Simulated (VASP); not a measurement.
# VSi (WC type) (P-6m2) in VASP: relaxation of cell and atoms with LDA

Aim: the relaxation of cell and atoms of VSi (WC type) with LDA.

All numbers are computed with VASP 6.6.1; they aren't measurements. Logs are shortened: lines on timing, memory, paths and dates and some standing lists are left out, and cuts for length are marked.

## 1. The cell of the first run

Symmetry: P-6m2, No. 187, hexagonal system. The conventional cell has a = 2.571 Å, b = 2.571 Å, c = 3.772 Å, α = 90.00°, β = 90.00°, γ = 120.00°. Within 3.2 Å of V (site symmetry -6m2) lie 6 Si at 2.40 Å and 6 V at 2.57 Å. Si (site symmetry -6m2) has 6 V at 2.40 Å and 6 Si at 2.57 Å within 3.2 Å.

## 2. Relaxation of cell and atoms, LDA, target pressure 39 GPa, at which the enthalpy is minimised

File INCAR:

```
PREC = Accurate
ENCUT = 600
EDIFF = 1E-7
ISMEAR = -1
SIGMA = 0.1
LREAL = False
LASPH = True
NELM = 100
ALGO = Normal
ISIF = 3
LWAVE = False
LCHARG = False
IBRION = 2
NSW = 32
EDIFFG = -0.005
PSTRESS = 390.0
```

File KPOINTS:

```
Automatic mesh
0
Gamma
  15 15 13
```

File POSCAR:

```
VSi
1.0
    2.5714024985      0.0000000000      0.0000000000
   -1.2857012493      2.2268998871      0.0000000000
    0.0000000000      0.0000000000      3.7717503740
V Si
1 1
Direct
    0.0000000000      0.0000000000      0.0000000000
    0.3333333333      0.6666666667      0.5000000000
```

Potentials or basis: VASP PAW LDA potentials, release 64 (V_sv, Si).

Run with:

```sh
cat potpaw_LDA.64/V_sv/POTCAR potpaw_LDA.64/Si/POTCAR > POTCAR
mpirun -np 1 vasp_std > vasp.out
```

OUTCAR:

```text
PREC = Accurate
   ENCUT = 600
   EDIFF = 1E-7
   ISMEAR = -1
   LREAL = False
   LASPH = True
   NELM = 100
   ISIF = 3
   IBRION = 2
   NSW = 32
   EDIFFG = -0.005
   PSTRESS = 390.0

 ion  position               nearest neighbor table
   1  0.000  0.000  0.000-   2 2.40   2 2.40   2 2.40   2 2.40   2 2.40   2 2.40
   2  0.333  0.667  0.500-   1 2.40   1 2.40   1 2.40   1 2.40   1 2.40   1 2.40

  LATTYP: Found a hexagonal cell.
 ALAT       =     2.5714024985
 C/A-ratio  =     1.4668066848

  Lattice vectors:

 A1 = (   2.5714024985,   0.0000000000,   0.0000000000)
 A2 = (  -1.2857012493,   2.2268998871,   0.0000000000)
 A3 = (   0.0000000000,   0.0000000000,   3.7717503740)

Analysis of symmetry for initial positions (statically):
=====================================================================
 Subroutine PRICEL returns:
 Original cell was already a primitive cell.

 Routine SETGRP: Setting up the symmetry group for a
 hexagonal supercell.

 Subroutine GETGRP returns: Found 12 space group operations
 (whereof 12 operations were pure point group operations)
 out of a pool of 24 trial point group operations.

The static configuration has the point symmetry D_3h.

Analysis of symmetry for dynamics (positions and initial velocities):
=====================================================================
 Subroutine PRICEL returns:
 Original cell was already a primitive cell.

 Routine SETGRP: Setting up the symmetry group for a
 hexagonal supercell.

 Subroutine GETGRP returns: Found 12 space group operations
 (whereof 12 operations were pure point group operations)
 out of a pool of 24 trial point group operations.

The dynamic configuration has the point symmetry D_3h.

 Subroutine INISYM returns: Found 12 space group operations
 (whereof 12 operations are pure point group operations),
 and found     1 'primitive' translations

----------------------------------------------------------------------------------------

                                     Primitive cell

  volume of cell :      21.5980

  direct lattice vectors                    reciprocal lattice vectors
     2.571402498  0.000000000  0.000000000     0.388892832  0.224527381  0.000000000
    -1.285701249  2.226899887  0.000000000     0.000000000  0.449054763  0.000000000
     0.000000000  0.000000000  3.771750374     0.000000000  0.000000000  0.265128893

  length of vectors
     2.571402498  2.571402499  3.771750374     0.449054763  0.449054763  0.265128893

  position of ions in fractional coordinates (direct lattice)
     0.000000000  0.000000000  0.000000000
     0.333333333  0.666666667  0.500000000

  ion indices of the primitive-cell ions
   primitive index   ion index
                 1           1
                 2           2

----------------------------------------------------------------------------------------

 KPOINTS: Automatic mesh

Automatic generation of k-mesh.
 Grid dimensions read from file:
 generate k-points for:   15   15   13

 Generating k-lattice:

  Cartesian coordinates                     Fractional coordinates (reciprocal lattice)
     0.025926189  0.014968492  0.000000000     0.066666667  0.000000000  0.000000000
     0.000000000  0.029936984  0.000000000     0.000000000  0.066666667  0.000000000
     0.000000000  0.000000000  0.020394530     0.000000000  0.000000000  0.076923077

  Length of vectors
     0.029936984  0.029936984  0.020394530

  Shift w.r.t. Gamma in fractional coordinates (k-lattice)
     0.000000000  0.000000000  0.000000000

 Subroutine IBZKPT returns following result:
 ===========================================

 Found    189 irreducible k-points:

 Following reciprocal coordinates:
            Coordinates               Weight
  0.000000  0.000000  0.000000      1.000000
  0.066667  0.000000  0.000000      6.000000
  0.133333  0.000000  0.000000      6.000000
  0.200000  0.000000  0.000000      6.000000
  0.266667  0.000000  0.000000      6.000000
  0.333333  0.000000  0.000000      6.000000
[... 16 lines left out ...]
  0.333333  0.200000  0.000000     12.000000
  0.400000  0.200000  0.000000      6.000000
 [... further k-points ...]
   k-points           NKPTS =    189   k-points in BZ     NKDIM =    189   number of bands    NBANDS=     12
   number of dos      NEDOS =    301   number of ions     NIONS =      2
   total plane-waves  NPLWV =  17280
   dimension x,y,z NGX =    24 NGY =   24 NGZ =   30
   dimension x,y,z NGXF=    48 NGYF=   48 NGZF=   60
   ions per type =               1   1
   NGX,Y,Z   is equivalent  to a cutoff of  15.52, 15.52, 13.22 a.u.
   NGXF,Y,Z  is equivalent  to a cutoff of  31.03, 31.03, 26.45 a.u.
 SYSTEM =  unknown system
   PREC   = accura    normal or accurate (medium, high low for compatibility)
   ISTART =      0    job   : 0-new  1-cont  2-samecut
   ICHARG =      2    charge: 1-file 2-atom 10-const
   ISPIN  =      1    spin polarized calculation?
   LNONCOLLINEAR =      F non collinear calculations
   LSORBIT =      F    spin-orbit coupling
   LASPH  =      T    aspherical Exc in radial PAW
   ENCUT  =  600.0 eV  44.10 Ry    6.64 a.u.   5.14  5.14  7.53*2*pi/ulx,y,z
   NELM   =    100;   NELMIN=  2; NELMDL= -5     # of ELM steps
   EDIFF  = 0.1E-06   stopping-criterion for ELM
   LREAL  =      F    real-space projection
   EDIFFG = -.5E-02   stopping-criterion for IOM
   NSW    =     32    number of steps for IOM
   IBRION =      2    ionic relax: 0-MD 1-quasi-New 2-CG
   NFREE  =      1    steps in history (QN), initial steepest desc. (CG)
   ISIF   =      3    stress and relaxation
   ISYM   =      2    0-nonsym 1-usesym 2-fastsym
   POTIM  = 0.5000    time-step for ionic-motion
   TEBEG  =    0.0;   TEEND  =   0.0 temperature during run
   PSTRESS=  390.0 pullay stress
   NELECT =      17.0000    total number of electrons
   NUPDOWN=      -1.0000    fix difference up-down
   EMIN   =  10.00;   EMAX   =-10.00  energy-range for DOS
   EFERMI =   0.00;   METHOD = LEGACY
   ISMEAR =    -1;   SIGMA  =   0.10  broadening in eV -4-tet -1-fermi 0-gaus
   EFERMI_NEDOS =   21; number of points for ismear=-14 and -15
   IALGO  =     38    algorithm
   IMIX   =      4    mixing-type and parameters
     AMIX     =   0.40;   BMIX     =  1.00
     AMIX_MAG =   1.60;   BMIX_MAG =  1.00
  volume/ion in A,a.u.               =      10.80        72.88
  Fermi-wavevector in a.u.,A,eV,Ry     =   1.511541  2.856398 31.085992  2.284756
  Thomas-Fermi vector in A             =   2.621584
   LORBIT       =      0    0 simple, 1 ext, 2 COOP (PROOUT), +10 PAW based schemes
   GGA     = CA    functional components
   LHFCALC =     F    Hartree Fock is set to
   AEXX    =    0.0000 exact exchange contribution
   IVDW    =     0    specifies the selected vdW correction
   LEPSILON=     F    determine dielectric tensor
   LRPA    =     F    only Hartree local field effects (RPA)
 conjugate gradient relaxation of ions
 non-spin polarized calculation
  energy-cutoff  :      600.00
  volume of cell :       21.60
 maximum number of plane-waves:       739
 NGX is ok and might be reduce to    24

--------------------------------------- Ionic step        1  -------------------------------------------

 number of electron      16.9999996 magnetization

 Free energy of the ion-electron system (eV)
  ---------------------------------------------------
  ext. energy  EPLUGINS =         0.00000000
  ---------------------------------------------------
  free energy    TOTEN  =       -16.34239218 eV

  energy without entropy =      -16.29729667  energy(sigma->0) =      -16.31984443

------------------------ aborting loop because EDIFF is reached ----------------------------------------

  FORCE on cell =-STRESS in cart. coord.  units (eV):
  Direction    XX          YY          ZZ          XY          YZ          ZX
  --------------------------------------------------------------------------------------
  -------------------------------------------------------------------------------------
  Total        5.3324416      5.3324416      5.3720890     -0.0000000      0.0000000     -0.0000000
  in kB      395.5696753    395.5696754    398.5107888     -0.0000000      0.0000000     -0.0000000
  external PRESSURE =       6.5500465 kB  Pullay stress =     390.0000000 kB
[... 61 lines left out ...]
  enthalpy is  TOTEN    =       -11.0846197946 eV   P V=        5.2910221913

--------------------------------------- Ionic step        3  -------------------------------------------

 number of electron      16.9999996 magnetization

 Free energy of the ion-electron system (eV)
  ---------------------------------------------------
  ext. energy  EPLUGINS =         0.00000000
  ---------------------------------------------------
  free energy    TOTEN  =       -16.35241011 eV

  energy without entropy =      -16.30718067  energy(sigma->0) =      -16.32979539

 E-fermi :  13.4890     XC(G=0): -13.4729

 val. band max:       13.4869197831   @ k =   0.0667   0.0000   0.3077
 cond. band min:      13.4900971332   @ k =   0.3333   0.0667   0.4615
 fundamental gap:      0.0031773501
 Fermi energy:        13.4889956111

 k-point     1 :       0.0000    0.0000    0.0000
  band No.  band energies     occupation
      1     -49.6656      2.00000
      2     -24.1792      2.00000
      3     -23.3452      2.00000
      4     -23.3452      2.00000
      5      -0.4452      2.00000
      6       9.7088      2.00000
      7      10.3320      2.00000
      8      13.5815      0.56781
      9      13.5815      0.56781
     10      15.3736      0.00000
     11      15.3736      0.00000
     12      19.0564      0.00000
[... 331 lines left out ...]
 k-point    24 :       0.4000    0.2000    0.0000
  band No.  band energies     occupation
      1     -49.4441      2.00000
      2     -24.2585      2.00000
      3     -23.9725      2.00000
      4     -23.8113      2.00000
      5       6.7145      2.00000
      6       7.6177      2.00000
      7       9.9436      2.00000
      8      10.3880      2.00000
      9      12.5940      1.99974
     10      15.1592      0.00000
     11      16.0617      0.00000
     12      17.8578      0.00000

 [... further k-points ...]
[... 5 lines left out ...]
  --------------------------------------------------------------------------------------
  -------------------------------------------------------------------------------------
  Total        5.2629946      5.2629946      5.2725944     -0.0000000      0.0000000      0.0000000
  in kB      389.6820516    389.6820516    390.3928357     -0.0000000      0.0000000      0.0000000
  external PRESSURE =      -0.0810203 kB  Pullay stress =     390.0000000 kB
[... 17 lines left out ...]
  FREE ENERGIE OF THE ION-ELECTRON SYSTEM (eV)
  ---------------------------------------------------
  free  energy   TOTEN  =       -16.3524101053 eV

  energy  without entropy=      -16.3071806715  energy(sigma->0) =      -16.32979539

  enthalpy is  TOTEN    =       -11.0851212961 eV   P V=        5.2672888092

 reached required accuracy - stopping structural energy minimisation
```

Wall time 74 s (1 thread of Intel Xeon 8481C, shared host); peak memory 0.19 GiB.

Results:

```
Free energy                                                : -16.3524 eV
Relaxed volume                                             : 10.82 Å³/atom
Relaxed cell                                               : a = 2.573 Å, b = 2.573 Å, c = 3.775 Å, α = 90.00°, β = 90.00°, γ = 120.00°
Space group after relaxing (to 0.1 Å)                      : P-6m2 (No. 187)
Energy change on relaxing (the run minimises the enthalpy) : -5.0 meV/atom
Ionic steps                                                : 3
Pressure after relaxing                                    : 39.0 GPa
Band gap on the k mesh                                     : zero (an odd number of electrons rules out a gap without spin polarisation)
```

The path:
| step | energy change (eV) | largest force (eV/Å) | pressure (GPa) | volume (Å³) |
| --- | --- | --- | --- | --- |
| 1 | 0.0000 | 0.0000 | 39.66 | 21.60 |
| 2 | -0.0332 | 0.0000 | 37.40 | 21.74 |
| 3 | -0.0100 | 0.0000 | 38.99 | 21.64 |

Final structure:
```cif
data_structure
_symmetry_space_group_name_H-M 'P 1'
_symmetry_Int_Tables_number 1
_cell_length_a 2.5728
_cell_length_b 2.5728
_cell_length_c 3.7748
_cell_angle_alpha 90.000
_cell_angle_beta 90.000
_cell_angle_gamma 120.000
_cell_volume 21.64
loop_
_atom_site_label
_atom_site_type_symbol
_atom_site_fract_x
_atom_site_fract_y
_atom_site_fract_z
_atom_site_occupancy
V1 V 0.00000 0.00000 0.00000 1
Si1 Si 0.33333 0.66667 0.50000 1
```

Caveat: the cell is relaxed towards a set pressure, so the run minimises the enthalpy, not the energy; an odd number of electrons without spin polarisation forces a metal; a magnetic or distorted state may lie lower.
